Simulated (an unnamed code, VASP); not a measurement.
**One calculation of SnO, two programs**

```xyz
8
Lattice="3.8202 0.0000 0.0000 0.0000 3.8202 0.0000 0.0000 0.0000 22.2261" Properties=species:S:1:pos:R:3 pbc="T T T"
Sn    2.8651    0.9550    4.5000
Sn    0.9550    2.8651    6.8630
Sn    0.9550    2.8651   11.1130
Sn    2.8651    0.9550   13.4761
O     0.9550    0.9550    5.6815
O     2.8651    2.8651    5.6815
O     2.8651    2.8651   12.2946
O     0.9550    0.9550   12.2946
```

Alike in both runs: task single point; functional PBE; dispersion D3(BJ); k mesh 7 × 7 × 1; occupations gaussian, width 0.05 eV; no spin polarisation.

|  | VASP | unnamed code |
| --- | --- | --- |
| version | VASP 6.6.1 | unnamed code |
| potentials or method | VASP PAW PBE potentials, release 64 (Sn_d, O) | scalar-relativistic, plane waves, PAW |
| plane-wave cutoff (eV) | 520 | 420 |
| valence electrons in the cell | 80 | 80 |

The unnamed code gave:

```
gap on the k mesh at the Fermi level (eV) : 2.45
least direct gap on the mesh (eV)         : 2.60
rms of the force components (eV/Å)        : 0.019
```

Question: What did VASP give for the same quantities?

Answer: gap on the k mesh at the Fermi level (eV): 2.44; least direct gap on the mesh (eV): 2.56; rms of the force components (eV/Å): 0.026.

Run times:

- unnamed code: 21 s of wall time on 1 thread of an Arm Neoverse V2, started by `dft run input.yaml --threads 1 --pin off --max-ram 3072MiB --backend cpu --events-out ev --progress --plain --runs-dir out`.

Each time is that of a single run on a host shared with other jobs, which can slow it. A run may also have computed things that aren't shown. The unnamed code was a development build. These times show the scale of the cost.
